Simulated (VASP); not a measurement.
# InP in VASP: further runs, part 2 of 2

VASP 6.6.1. Earlier steps stand in the parts before.

## (5) Single point, PBE (shear xy strain +3.1%)

INCAR

```
SYSTEM = InP
PREC = Accurate ; ENCUT = 500
EDIFF = 1E-6 ; ISMEAR = 0
SIGMA = 0.01 ; LREAL = .False.
LASPH = .True. ; NELM = 120
ALGO = Normal ; ISIF = 2
LWAVE = .False. ; LCHARG = .True.
GGA = PE ; LELF = .True.
LVHAR = .True. ; NBANDS = 16
GGA_COMPAT = .False.
```

KPOINTS

```
Automatic mesh
0
Gamma
  4 4 4
  0 0 0
```

POSCAR

```
InP
1.0
    0.0451933442      2.9538133435      2.9538133435
    2.9538133435      0.0451933442      2.9538133435
    2.9990066877      2.9990066877      0.0000000000
In P
1 1
Direct
    0.0025243361      0.0025243361     -0.0025243361
    0.2474756639      0.2474756639      0.2525243361
```

Potentials or basis: VASP PAW PBE potentials, release 64 (In_d, P).

Started as:

```sh
cat potpaw_PBE.64/In_d/POTCAR potpaw_PBE.64/P/POTCAR > POTCAR
mpirun -np 1 vasp_std > vasp.out
```

OUTCAR:

```text
SYSTEM = InP
   PREC = Accurate
   ENCUT = 500
   EDIFF = 1E-6
   ISMEAR = 0
   LREAL = .False.
   LASPH = .True.
   NELM = 120
   ISIF = 2
   GGA = PE

 ion  position               nearest neighbor table
   1  0.003  0.003  0.997-   2 2.55   2 2.55   2 2.57   2 2.57
   2  0.247  0.247  0.253-   1 2.55   1 2.55   1 2.57   1 2.57

  LATTYP: Found a body centered orthorhombic cell.
 ALAT       =     4.1134098508
 B/A-ratio  =     1.0310754545
 C/A-ratio  =     1.4361872270

  Lattice vectors:

 A1 = (   2.9538133435,   0.0451933442,  -2.9538133435)
 A2 = (  -2.9538133435,  -0.0451933442,  -2.9538133435)
 A3 = (   0.0451933442,   2.9538133435,   2.9538133435)

Analysis of symmetry for initial positions (statically):
=====================================================================
 Subroutine PRICEL returns:
 Original cell was already a primitive cell.

 Routine SETGRP: Setting up the symmetry group for a
 body centered orthorhombic supercell.

 Subroutine GETGRP returns: Found  4 space group operations
 (whereof  4 operations were pure point group operations)
 out of a pool of  8 trial point group operations.

The static configuration has the point symmetry C_2v.
[... 153 lines left out ...]

 E-fermi :   5.1626     XC(G=0):  -9.1601

 val. band max:        5.0786510944   @ k =   0.0000   0.0000   0.0000
 cond. band min:       5.5340240573   @ k =   0.0000   0.0000   0.0000
 fundamental gap:      0.4553729628
 Fermi energy:         5.1626242547

 k-point     1 :       0.0000    0.0000    0.0000
  band No.  band energies     occupation
      1      -9.2121      2.00000
      2      -9.2116      2.00000
      3      -9.2100      2.00000
      4      -9.0732      2.00000
      5      -9.0728      2.00000
      6      -6.3832      2.00000
[... 319 lines left out ...]
      3      -9.1233      2.00000
      4      -9.0915      2.00000
      5      -9.0583      2.00000
      6      -4.0266      2.00000
[... 8 lines left out ...]
     15      16.0295      0.00000
     16      16.9528      0.00000

------------------------ aborting loop because EDIFF is reached ----------------------------------------

  FORCE on cell =-STRESS in cart. coord.  units (eV):
  Direction    XX          YY          ZZ          XY          YZ          ZX
  --------------------------------------------------------------------------------------
  -------------------------------------------------------------------------------------
  Total        0.5767460      0.5767460      0.5661924     -0.4163924      0.0000000     -0.0000000
  in kB       17.9315447     17.9315447     17.6034247    -12.9460099      0.0000000     -0.0000000
  external PRESSURE =      17.8221714 kB  Pullay stress =       0.0000000 kB

 VOLUME and BASIS-vectors are now :
 -----------------------------------------------------------------------------
  energy-cutoff  :      500.00
  volume of cell :       51.53
      direct lattice vectors                 reciprocal lattice vectors
     0.045193344  2.953813343  2.953813343    -0.171902827  0.171902827  0.169272714
     2.953813343  0.045193344  2.953813343     0.171902827 -0.171902827  0.169272714
     2.999006688  2.999006688  0.000000000     0.166721869  0.166721869 -0.169272714

 POSITION                                       TOTAL-FORCE (eV/Angst)
 -----------------------------------------------------------------------------------
      2.99901      2.99901      0.01491         0.000000      0.000000     -0.000966
      1.49950      1.49950      1.46199        -0.000000     -0.000000      0.000966
 -----------------------------------------------------------------------------------
    total drift:                               -0.000007     -0.000007     -0.000123

  FREE ENERGIE OF THE ION-ELECTRON SYSTEM (eV)
  ---------------------------------------------------
  free  energy   TOTEN  =        -8.2855841314 eV

  energy  without entropy=       -8.2855841314  energy(sigma->0) =       -8.28558413
```

OSZICAR:

```text
N       E                     dE             d eps       ncg     rms          rms(c)
DAV:   1     0.112266294034E+03    0.11227E+03   -0.81019E+03   576   0.119E+03
DAV:   2    -0.763824539062E+00   -0.11303E+03   -0.10756E+03   624   0.304E+02
DAV:   3    -0.852158824340E+01   -0.77578E+01   -0.77179E+01   736   0.770E+01
DAV:   4    -0.872327809098E+01   -0.20169E+00   -0.20161E+00   800   0.133E+01
DAV:   5    -0.873146272336E+01   -0.81846E-02   -0.81843E-02   800   0.231E+00    0.550E+00
DAV:   6    -0.831355982865E+01    0.41790E+00   -0.65118E-01   952   0.129E+01    0.331E+00
DAV:   7    -0.828327903624E+01    0.30281E-01   -0.16791E-01   840   0.318E+00    0.124E+00
DAV:   8    -0.828450568661E+01   -0.12267E-02   -0.16610E-02   728   0.150E+00    0.312E-01
DAV:   9    -0.828532374117E+01   -0.81805E-03   -0.14653E-03   736   0.400E-01    0.148E-01
DAV:  10    -0.828549378008E+01   -0.17004E-03   -0.25366E-04   872   0.207E-01    0.976E-02
DAV:  11    -0.828558470657E+01   -0.90926E-04   -0.12262E-04   704   0.948E-02    0.346E-02
DAV:  12    -0.828558413137E+01    0.57520E-06   -0.88757E-06   736   0.287E-02
   1 F= -.82855841E+01 E0= -.82855841E+01  d E =-.209414E-34
```

stdout:

```text
POSCAR found type information on POSCAR InP
 POSCAR found :  2 types and       2 ions
 scaLAPACK will be used
 LDA part: xc-table for (Slater+PW92), standard interpolation
 POSCAR, INCAR and KPOINTS ok, starting setup
 FFT: planning ... GRIDC
 FFT: planning ... GRID_SOFT
 FFT: planning ... GRID
 WAVECAR not read
 entering main loop
```

Wall time 34 s (1 thread of AMD EPYC 7R13, shared host); peak memory 0.14 GiB.

What came out:

| Quantity | Value |
| --- | --- |
| Free energy | -8.2856 eV |
| Pressure | 1.8 GPa |
| Band gap on the k mesh | 0.46 eV, direct |

Stress tensor (GPa, compression positive):
```
 1.79 -1.29  0.00
-1.29  1.79  0.00
 0.00  0.00  1.76
```

Caveat: the k points lie up to 0.47 Å⁻¹ apart; the cell differs from its parent crystal (shear xy strain +3.1%); spin-orbit coupling is left out, which moves the levels of the heavy elements.

## (6) The runs side by side

```csv
level,cell,k mesh,cutoff (eV),gap on the mesh (eV),pressure (GPa)
r2SCAN,"a = 4.178, b = 4.178, c = 4.241 Å, angles 59.5, 59.5, 59.0°, 2 atoms",8 × 8 × 8,520,0.91,-0.1
PBE,"a = 4.177 Å, angles 60.0°, 2 atoms",4 × 4 × 4,500,0.57,1.8
PBE,"a = 4.206, b = 4.206, c = 4.177 Å, angles 60.2, 60.2, 59.6°, 2 atoms",4 × 4 × 4,500,0.47,0.9
PBE,"a = 4.178, b = 4.178, c = 4.241 Å, angles 59.5, 59.5, 59.0°, 2 atoms",4 × 4 × 4,500,0.46,1.8
```

Alike in all rows: task single point; potentials or basis VASP PAW PBE potentials, release 64 (In_d, P); no spin polarisation; smearing gaussian 0.01 eV.

Caveats: some runs use coarse meshes; spin-orbit coupling is left out, which moves the levels of the heavy elements; the PAW data sets were made with another functional, which shifts forces and pressure a little (some runs).

Total energies depend on the potentials used, so only differences within one code and one set of settings carry meaning.
